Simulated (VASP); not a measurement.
# Cr in VASP: notebook

Runs on Cr. Level: PBE. Tasks: single point.

Everything below comes from runs of VASP 6.6.1. Logs are shortened: lines on timing, memory, paths and dates and some standing lists are left out, and cuts for length are marked.

## Step 1: The cell of the first run

Symmetry: I4/mmm, No. 139, tetragonal system. Conventional cell: a = 2.824 Å, b = 2.824 Å, c = 2.962 Å, α = 90.00°, β = 90.00°, γ = 90.00°. Within 3.3 Å of Cr (site symmetry 4/mmm) lie 14 Cr at 2.49 to 2.96 Å.

## Step 2: Single point, PBE (uniaxial strain along a: +4.0 %, then relaxed in part)

File INCAR:

```
SYSTEM = Cr
PREC = Accurate
ENCUT = 520
EDIFF = 1E-6
ISMEAR = 0
SIGMA = 0.1
LREAL = .FALSE.
LASPH = .TRUE.
NELM = 80
ALGO = Fast
ISIF = 2
LWAVE = .FALSE.
LCHARG = .TRUE.
GGA = PE
LELF = .TRUE.
LVHAR = .TRUE.
NBANDS = 19
```

File KPOINTS:

```
regular mesh
0
G
  18 18 18
  0 0 0
```

File POSCAR:

```
Cr
1.0
    2.9617432169      0.0000000000      0.0000000000
    0.0000000000      2.8236901422      0.0000000000
    0.0000000000      0.0000000000      2.8236901422
Cr
2
Direct
    0.0000000000      0.0000000000      0.0000000000
    0.5000000000      0.5000000000      0.5000000000
```

Potentials or basis: VASP PAW PBE potentials, release 64 (Cr_pv).

Started as:

```sh
cat potpaw_PBE.64/Cr_pv/POTCAR > POTCAR
mpirun -np 1 vasp_std > vasp.out
```

OUTCAR:

```text
SYSTEM = Cr
   PREC = Accurate
   ENCUT = 520
   EDIFF = 1E-6
   ISMEAR = 0
   LREAL = .FALSE.
   LASPH = .TRUE.
   NELM = 80
   ISIF = 2
   GGA = PE

 ion  position               nearest neighbor table
   1  0.000  0.000  0.000-   2 2.49   2 2.49   2 2.49   2 2.49   2 2.49   2 2.49   2 2.49   2 2.49

   2  0.500  0.500  0.500-   1 2.49   1 2.49   1 2.49   1 2.49   1 2.49   1 2.49   1 2.49   1 2.49

  LATTYP: Found a simple tetragonal cell.
 ALAT       =     2.8236901422
 C/A-ratio  =     1.0488910142

  Lattice vectors:

 A1 = (   0.0000000000,   2.8236901422,   0.0000000000)
 A2 = (   0.0000000000,   0.0000000000,   2.8236901422)
 A3 = (   2.9617432169,   0.0000000000,   0.0000000000)

Analysis of symmetry for initial positions (statically):
=====================================================================
 Subroutine PRICEL returns following result:

  LATTYP: Found a body centered tetragonal cell.
 ALAT       =     2.8236901422
 C/A-ratio  =     1.0488910142

  Lattice vectors:

 A1 = (  -1.4808716084,   1.4118450711,   1.4118450711)
 A2 = (  -1.4808716084,  -1.4118450711,  -1.4118450711)
 A3 = (   1.4808716084,  -1.4118450711,   1.4118450711)

   2 primitive cells build up your supercell.

 Routine SETGRP: Setting up the symmetry group for a
 simple tetragonal supercell.

 Subroutine GETGRP returns: Found 16 space group operations
 (whereof 16 operations were pure point group operations)
 out of a pool of 16 trial point group operations.

The static configuration has the point symmetry D_4h.

Analysis of symmetry for dynamics (positions and initial velocities):
=====================================================================
 Subroutine PRICEL returns following result:

  LATTYP: Found a body centered tetragonal cell.
 ALAT       =     2.8236901422
 C/A-ratio  =     1.0488910142

  Lattice vectors:

 A1 = (  -1.4808716084,   1.4118450711,   1.4118450711)
 A2 = (  -1.4808716084,  -1.4118450711,  -1.4118450711)
 A3 = (   1.4808716084,  -1.4118450711,   1.4118450711)

   2 primitive cells build up your supercell.

 Routine SETGRP: Setting up the symmetry group for a
 simple tetragonal supercell.

 Subroutine GETGRP returns: Found 16 space group operations
 (whereof 16 operations were pure point group operations)
 out of a pool of 16 trial point group operations.

The dynamic configuration has the point symmetry D_4h.
[... 92 lines left out ...]
   LNONCOLLINEAR =      F non collinear calculations
   LSORBIT =      F    spin-orbit coupling
   LASPH  =      T    aspherical Exc in radial PAW
   ENCUT  =  520.0 eV  38.22 Ry    6.18 a.u.   5.51  5.25  5.25*2*pi/ulx,y,z
   NELM   =     80;   NELMIN=  2; NELMDL= -5     # of ELM steps
   EDIFF  = 0.1E-05   stopping-criterion for ELM
   LREAL  =      F    real-space projection
   EDIFFG = 0.1E-04   stopping-criterion for IOM
   NSW    =      0    number of steps for IOM
   IBRION =     -1    ionic relax: 0-MD 1-quasi-New 2-CG
   NFREE  =      0    steps in history (QN), initial steepest desc. (CG)
   ISIF   =      2    stress and relaxation
   ISYM   =      2    0-nonsym 1-usesym 2-fastsym
   POTIM  = 0.5000    time-step for ionic-motion
   TEBEG  =    0.0;   TEEND  =   0.0 temperature during run
   PSTRESS=    0.0 pullay stress
   NELECT =      24.0000    total number of electrons
   NUPDOWN=      -1.0000    fix difference up-down
   EMIN   =  10.00;   EMAX   =-10.00  energy-range for DOS
   EFERMI =   0.00;   METHOD = LEGACY
   ISMEAR =     0;   SIGMA  =   0.10  broadening in eV -4-tet -1-fermi 0-gaus
   EFERMI_NEDOS =   21; number of points for ismear=-14 and -15
   IALGO  =     68    algorithm
   IMIX   =      4    mixing-type and parameters
     AMIX     =   0.40;   BMIX     =  1.00
     AMIX_MAG =   1.60;   BMIX_MAG =  1.00
  volume/ion in A,a.u.               =      11.81        79.68
  Fermi-wavevector in a.u.,A,eV,Ry     =   1.645955  3.110405 36.860488  2.709169
  Thomas-Fermi vector in A             =   2.735665
   LORBIT       =      0    0 simple, 1 ext, 2 COOP (PROOUT), +10 PAW based schemes
   GGA     = PE    functional components
   LHFCALC =     F    Hartree Fock is set to
   AEXX    =    0.0000 exact exchange contribution
   IVDW    =     0    specifies the selected vdW correction
   LEPSILON=     F    determine dielectric tensor
   LRPA    =     F    only Hartree local field effects (RPA)
 non-spin polarized calculation
 RMM-DIIS sequential band-by-band and
 Gauss-broadening in eV      SIGMA  =   0.10
  energy-cutoff  :      520.00
  volume of cell :       23.61
 maximum number of plane-waves:       656
 NGX is ok and might be reduce to    24

 number of electron      24.0000010 magnetization

 Free energy of the ion-electron system (eV)
  ---------------------------------------------------
  ext. energy  EPLUGINS =         0.00000000
  ---------------------------------------------------
  free energy    TOTEN  =       -18.98831446 eV

  energy without entropy =      -18.98028803  energy(sigma->0) =      -18.98430124

 E-fermi :  10.6710     XC(G=0): -13.5467

 val. band max:       10.6702755330   @ k =   0.5000   0.1111   0.0556
 cond. band min:      10.6710639006   @ k =   0.1667   0.2778   0.0000
 fundamental gap:      0.0007883676
 Fermi energy:        10.6709653608

 k-point     1 :       0.0000    0.0000    0.0000
  band No.  band energies     occupation
      1     -32.7446      2.00000
      2     -32.6470      2.00000
      3     -32.6470      2.00000
      4     -32.1047      2.00000
      5     -32.0883      2.00000
      6     -32.0883      2.00000
[... 505 lines left out ...]
      6     -32.0991      2.00000
[... 11 lines left out ...]
     18      17.7583      0.00000
     19      18.2964      0.00000

 [... further k-points ...]

------------------------ aborting loop because EDIFF is reached ----------------------------------------

  FORCE on cell =-STRESS in cart. coord.  units (eV):
  Direction    XX          YY          ZZ          XY          YZ          ZX
  --------------------------------------------------------------------------------------
  -------------------------------------------------------------------------------------
  Total       -2.2872146     -0.0758223     -0.0758223      0.0000000      0.0000000      0.0000000
  in kB     -155.1800982     -5.1442997     -5.1442997      0.0000000      0.0000000      0.0000000
  external PRESSURE =     -55.1562325 kB  Pullay stress =       0.0000000 kB

 VOLUME and BASIS-vectors are now :
 -----------------------------------------------------------------------------
  energy-cutoff  :      520.00
  volume of cell :       23.61
      direct lattice vectors                 reciprocal lattice vectors
     2.961743217  0.000000000  0.000000000     0.337638994  0.000000000  0.000000000
     0.000000000  2.823690142  0.000000000     0.000000000  0.354146507  0.000000000
     0.000000000  0.000000000  2.823690142     0.000000000  0.000000000  0.354146507

 POSITION                                       TOTAL-FORCE (eV/Angst)
 -----------------------------------------------------------------------------------
      0.00000      0.00000      0.00000         0.000000     -0.000000     -0.000000
      1.48087      1.41185      1.41185        -0.000000      0.000000      0.000000
 -----------------------------------------------------------------------------------
    total drift:                                0.000000      0.000000     -0.000000

  FREE ENERGIE OF THE ION-ELECTRON SYSTEM (eV)
  ---------------------------------------------------
  free  energy   TOTEN  =       -18.9883144626 eV

  energy  without entropy=      -18.9802880259  energy(sigma->0) =      -18.98430124
```

stdout:

```text
POSCAR found type information on POSCAR Cr
 POSCAR found :  1 types and       2 ions
 scaLAPACK will be used
 LDA part: xc-table for (Slater+PW92), standard interpolation
 POSCAR, INCAR and KPOINTS ok, starting setup
 FFT: planning ... GRIDC
 FFT: planning ... GRID_SOFT
 FFT: planning ... GRID
 WAVECAR not read
 entering main loop
WARNING in EDDRMM: call to ZHEGV failed, returncode =   6  3     19
WARNING in EDDRMM: call to ZHEGV failed, returncode =   6  3     19
```

It took 74 s on 1 thread of Intel Xeon 6975P-C (Granite Rapids), shared host; peak memory 0.3 GiB.

What came out:

- Free energy: -18.9883 eV
- Pressure: -5.5 GPa
- Band gap on the k mesh: zero (band 12 reaches 12.02 eV, above the bottom of band 13 at 10.19 eV)

Stress tensor (GPa, compression positive):
```
-15.52   0.00   0.00
  0.00  -0.51   0.00
  0.00   0.00  -0.51
```

Caveat: the cell differs from its parent crystal (uniaxial strain along a: +4.0 %, then relaxed in part); the run has no spin polarisation. Spin polarisation is off, so any magnetic state and its effect on volume and gap are missing.

## Step 3: Single point, PBE (uniaxial strain along a: +4.0 %)

File INCAR:

```
SYSTEM = Cr
  ALGO = Fast
  EDIFF = 1E-7
  ENCUT = 520
  GGA = PE
  ISIF = 2
  ISMEAR = 0
  LASPH = .TRUE.
  LCHARG = .FALSE.
  LREAL = .FALSE.
  LWAVE = .FALSE.
  NBANDS = 19
  NELM = 100
  PREC = Accurate
  SIGMA = 0.1
```

File KPOINTS:

```
k-points
0
G
  18 18 18
  0 0 0
```

File POSCAR:

```
Cr
1.0
    2.9617432169      0.0000000000      0.0000000000
    0.0000000000      2.8193517161      0.0000000000
    0.0000000000      0.0000000000      2.8193517161
Cr
2
Direct
    0.0000000000      0.0000000000      0.0000000000
    0.5000000000      0.5000000000      0.5000000000
```

Potentials or basis: VASP PAW PBE potentials, release 64 (Cr_pv).

Started as:

```sh
cat potpaw_PBE.64/Cr_pv/POTCAR > POTCAR
mpirun -np 1 vasp_std > vasp.out
```

OUTCAR:

```text
SYSTEM = Cr
   EDIFF = 1E-7
   ENCUT = 520
   GGA = PE
   ISIF = 2
   ISMEAR = 0
   LASPH = .TRUE.
   LREAL = .FALSE.
   NELM = 100
   PREC = Accurate

 ion  position               nearest neighbor table
   1  0.000  0.000  0.000-   2 2.48   2 2.48   2 2.48   2 2.48   2 2.48   2 2.48   2 2.48   2 2.48

   2  0.500  0.500  0.500-   1 2.48   1 2.48   1 2.48   1 2.48   1 2.48   1 2.48   1 2.48   1 2.48

  LATTYP: Found a simple tetragonal cell.
 ALAT       =     2.8193517161
 C/A-ratio  =     1.0505050505

  Lattice vectors:

 A1 = (   0.0000000000,   2.8193517161,   0.0000000000)
 A2 = (   0.0000000000,   0.0000000000,   2.8193517161)
 A3 = (   2.9617432169,   0.0000000000,   0.0000000000)

Analysis of symmetry for initial positions (statically):
=====================================================================
 Subroutine PRICEL returns following result:

  LATTYP: Found a body centered tetragonal cell.
 ALAT       =     2.8193517161
 C/A-ratio  =     1.0505050505

  Lattice vectors:

 A1 = (  -1.4808716084,   1.4096758580,   1.4096758580)
 A2 = (  -1.4808716084,  -1.4096758580,  -1.4096758580)
 A3 = (   1.4808716084,  -1.4096758580,   1.4096758580)

[... 180 lines left out ...]
  energy without entropy =      -18.98028390  energy(sigma->0) =      -18.98428887

 E-fermi :  10.7141     XC(G=0): -13.5644

 val. band max:       10.7140123929   @ k =   0.1667   0.1111   0.1111
 cond. band min:      10.7141775472   @ k =   0.1111   0.4444   0.1111
 fundamental gap:      0.0001651542
 Fermi energy:        10.7141062604

 k-point     1 :       0.0000    0.0000    0.0000
  band No.  band energies     occupation
      1     -32.7051      2.00000
      2     -32.6037      2.00000
      3     -32.6037      2.00000
      4     -32.0576      2.00000
      5     -32.0408      2.00000
      6     -32.0408      2.00000
[... 505 lines left out ...]
      6     -32.0518      2.00000
[... 11 lines left out ...]
     18      17.7954      0.00000
     19      18.3412      0.00000

 [... further k-points ...]

------------------------ aborting loop because EDIFF is reached ----------------------------------------

  FORCE on cell =-STRESS in cart. coord.  units (eV):
  Direction    XX          YY          ZZ          XY          YZ          ZX
  --------------------------------------------------------------------------------------
  -------------------------------------------------------------------------------------
  Total       -2.2248122      0.0647987      0.0647987     -0.0000000      0.0000000      0.0000000
  in kB     -151.4112040      4.4099243      4.4099243     -0.0000000      0.0000000      0.0000000
  external PRESSURE =     -47.5304518 kB  Pullay stress =       0.0000000 kB

 VOLUME and BASIS-vectors are now :
 -----------------------------------------------------------------------------
  energy-cutoff  :      520.00
  volume of cell :       23.54
      direct lattice vectors                 reciprocal lattice vectors
     2.961743217  0.000000000  0.000000000     0.337638994  0.000000000  0.000000000
     0.000000000  2.819351716  0.000000000     0.000000000  0.354691468  0.000000000
     0.000000000  0.000000000  2.819351716     0.000000000  0.000000000  0.354691468

 POSITION                                       TOTAL-FORCE (eV/Angst)
 -----------------------------------------------------------------------------------
      0.00000      0.00000      0.00000         0.000000      0.000000      0.000000
      1.48087      1.40968      1.40968        -0.000000     -0.000000     -0.000000
 -----------------------------------------------------------------------------------
    total drift:                                0.000000      0.000000     -0.000000

  FREE ENERGIE OF THE ION-ELECTRON SYSTEM (eV)
  ---------------------------------------------------
  free  energy   TOTEN  =       -18.9882938397 eV

  energy  without entropy=      -18.9802839009  energy(sigma->0) =      -18.98428887
```

OSZICAR:

```text
N       E                     dE             d eps       ncg     rms          rms(c)
DAV:   1     0.238350505745E+03    0.23835E+03   -0.13911E+04 20900   0.155E+03
DAV:   2    -0.141204363990E+02   -0.25247E+03   -0.24699E+03 21245   0.437E+02
DAV:   3    -0.222569621023E+02   -0.81365E+01   -0.80171E+01 22140   0.932E+01
DAV:   4    -0.223845785001E+02   -0.12762E+00   -0.12739E+00 27820   0.107E+01
DAV:   5    -0.223869749751E+02   -0.23965E-02   -0.23919E-02 23389   0.133E+00    0.179E+01
RMM:   6    -0.189838733888E+02    0.34031E+01   -0.14433E+01 21276   0.381E+01    0.294E+00
RMM:   7    -0.190013239598E+02   -0.17451E-01   -0.63768E-01 22080   0.602E+00    0.150E+00
RMM:   8    -0.189876965472E+02    0.13627E-01   -0.46870E-02 23718   0.168E+00    0.364E-01
RMM:   9    -0.189879966227E+02   -0.30008E-03   -0.10144E-02 24428   0.982E-01    0.118E-01
RMM:  10    -0.189881915250E+02   -0.19490E-03   -0.31902E-03 26536   0.469E-01    0.889E-02
RMM:  11    -0.189882643938E+02   -0.72869E-04   -0.10974E-03 31729   0.247E-01    0.214E-02
RMM:  12    -0.189882835358E+02   -0.19142E-04   -0.20210E-04 29214   0.893E-02    0.347E-02
RMM:  13    -0.189882905416E+02   -0.70058E-05   -0.67031E-05 32346   0.303E-02    0.376E-02
RMM:  14    -0.189882915823E+02   -0.10407E-05   -0.11929E-05 28166   0.131E-02    0.455E-02
RMM:  15    -0.189882934944E+02   -0.19121E-05   -0.52808E-06 26402   0.917E-03    0.596E-02
RMM:  16    -0.189882936367E+02   -0.14231E-06   -0.18271E-06 25212   0.108E-02    0.270E-02
RMM:  17    -0.189882938385E+02   -0.20176E-06   -0.86095E-07 24381   0.332E-03    0.113E-02
RMM:  18    -0.189882938397E+02   -0.12001E-08   -0.76612E-08 16124   0.184E-03
   1 F= -.18988294E+02 E0= -.18984289E+02  d E =-.800994E-02
```

Wall time 84 s (1 thread of Intel Xeon 6975P-C (Granite Rapids), shared host); peak memory 0.3 GiB.

Results:

- Free energy: -18.9883 eV
- Pressure: -4.8 GPa
- Band gap on the k mesh: zero (band 12 reaches 12.08 eV, above the bottom of band 13 at 10.23 eV)

Caveat: the cell differs from its parent crystal (uniaxial strain along a: +4.0 %); the run has no spin polarisation.

## Step 4: Single point, PBE

This run uses another cell than the first one: it holds 1 atom, not 2.

File INCAR:

```
PREC     = Accurate       # precision mode
ENCUT    = 500            # plane-wave cutoff, eV
EDIFF    = 1E-6           # SCF threshold, eV
ISMEAR   = 0              # smearing method
SIGMA    = 0.1            # smearing width, eV
LREAL    = False          # projectors in reciprocal space
LASPH    = True           # aspherical terms in the spheres
NELM     = 120            # most SCF steps
ALGO     = Normal         # electronic algorithm
ISIF     = 2              # what is computed and relaxed
LWAVE    = False          # write WAVECAR
LCHARG   = False          # write CHGCAR
GGA      = PE             # functional
NBANDS   = 12             # bands
GGA_COMPAT= False
```

File KPOINTS:

```
Automatic mesh
0
Gamma
  10 10 10
```

File POSCAR:

```
Cr
1.0
   -1.4248462202      1.4248462202      1.4248462202
    1.4248462202     -1.4248462202      1.4248462202
    1.4248462202      1.4248462202     -1.4248462202
Cr
1
Direct
    0.0000000000      0.0000000000      0.0000000000
```

Started as:

```sh
cat potpaw_PBE.64/Cr_pv/POTCAR > POTCAR
mpirun -np 1 vasp_std > vasp.out
```

Run time: 13 s. Hardware: 1 thread of Intel Xeon 8259CL, shared host; peak memory 0.12 GiB.

The run converged. Its results:

* Free energy: -9.5087 eV
* Pressure: -0.7 GPa
* Band gap on the k mesh: zero (band 6 reaches 13.36 eV, above the bottom of band 7 at 10.02 eV)

Levels at points of the mesh, in eV from the Fermi level:
| k point | band 3 | band 4 | band 5 | band 6 | band 7 | band 8 | band 9 | band 10 |
| --- | --- | --- | --- | --- | --- | --- | --- | --- |
| (0.00, 0.00, 0.00) | -42.79 | -7.88 | -0.96 | -0.96 | -0.96 | 1.09 | 1.09 | 7.04 |
| (0.50, 0.00, 0.00) | -42.79 | -4.46 | -2.50 | 1.08 | 1.08 | 1.42 | 2.77 | 7.03 |
| (0.50, 0.50, 0.50) | -43.41 | -4.34 | -4.34 | 2.38 | 2.38 | 2.38 | 7.03 | 10.56 |

Caveat: the run has no spin polarisation. Spin polarisation is off, so any magnetic state and its effect on volume and gap are missing.

## Step 5: Single point, PBE, collinear spin, ferromagnetic start

This run uses another cell than the first one: it holds 1 atom, not 2.

File INCAR:

```
SYSTEM = Cr
  ALGO = Normal
  EDIFF = 1E-6
  ENCUT = 500
  GGA = PE
  GGA_COMPAT = .False.
  ISIF = 2
  ISMEAR = 0
  ISPIN = 2
  LASPH = .True.
  LCHARG = .True.
  LELF = .True.
  LMAXMIX = 4
  LORBIT = 11
  LREAL = .False.
  LVHAR = .True.
  LWAVE = .False.
  MAGMOM = 3
  NBANDS = 16
  NELM = 200
  PREC = Accurate
  SIGMA = 0.1
```

File KPOINTS:

```
k-points
0
Gamma
  8 8 8
  0 0 0
```

File POSCAR:

```
Cr
1.0
   -1.4419500000      1.4419500000      1.4419500000
    1.4419500000     -1.4419500000      1.4419500000
    1.4419500000      1.4419500000     -1.4419500000
Cr
1
Direct
    0.0000000000      0.0000000000      0.0000000000
```

Started as:

```sh
cat potpaw_PBE.64/Cr_pv/POTCAR > POTCAR
mpirun -np 1 vasp_std > vasp.out
```

Run time: 28 s. Hardware: 1 thread of Intel Xeon 8259CL, shared host; peak memory 0.13 GiB.

It converged, with:

* Free energy: -9.5017 eV
* Pressure: -9.1 GPa
* Band gap on the k mesh: zero (filled and empty bands overlap)
* Net moment: 0.00 μB per cell
* Valence electrons inside the program's atomic spheres: Cr 10.97

Levels at points of the mesh, in eV from the Fermi level:
Spin up:
```tsv
k point	band 2	band 3	band 4	band 5	band 6	band 7	band 8	band 9	band 10	band 11
(0.00, 0.00, 0.00)	-42.64	-42.64	-7.54	-0.72	-0.72	-0.72	1.24	1.24	7.21	22.19
(0.50, 0.00, 0.00)	-42.89	-42.64	-4.08	-2.18	1.20	1.23	1.55	2.83	7.20	9.64
(0.50, 0.50, 0.50)	-43.20	-43.20	-3.92	-3.92	2.46	2.46	2.46	7.21	10.45	10.45
```
Spin down:
```csv
k point,band 2,band 3,band 4,band 5,band 6,band 7,band 8,band 9,band 10,band 11
"(0.00, 0.00, 0.00)",-42.64,-42.64,-7.54,-0.72,-0.72,-0.72,1.24,1.24,7.21,22.19
"(0.50, 0.00, 0.00)",-42.89,-42.64,-4.08,-2.18,1.20,1.23,1.55,2.83,7.20,9.64
"(0.50, 0.50, 0.50)",-43.20,-43.20,-3.92,-3.92,2.46,2.46,2.46,7.21,10.45,10.45
```

Caveat: the k points lie up to 0.39 Å⁻¹ apart; the starting moments collapsed, and a magnetic state may lie lower.

## Step 6: Overview

```csv
cell,k mesh,cutoff (eV),gap on the mesh (eV),pressure (GPa)
"a = 2.962, b = 2.824, c = 2.824 Å, 2 atoms",18 × 18 × 18,520,none,-5.5
"a = 2.962, b = 2.819, c = 2.819 Å, 2 atoms",18 × 18 × 18,520,none,-4.8
"a = 2.468 Å, angles 109.5°, 1 atom",10 × 10 × 10,500,none,-0.7
```

Alike in all rows: task single point; level PBE; potentials or basis VASP PAW PBE potentials, release 64 (Cr_pv); no spin polarisation; smearing gaussian 0.1 eV.

Caveats: the run has no spin polarisation.

Total energies depend on the potentials used, so only differences within one code and one set of settings carry meaning.
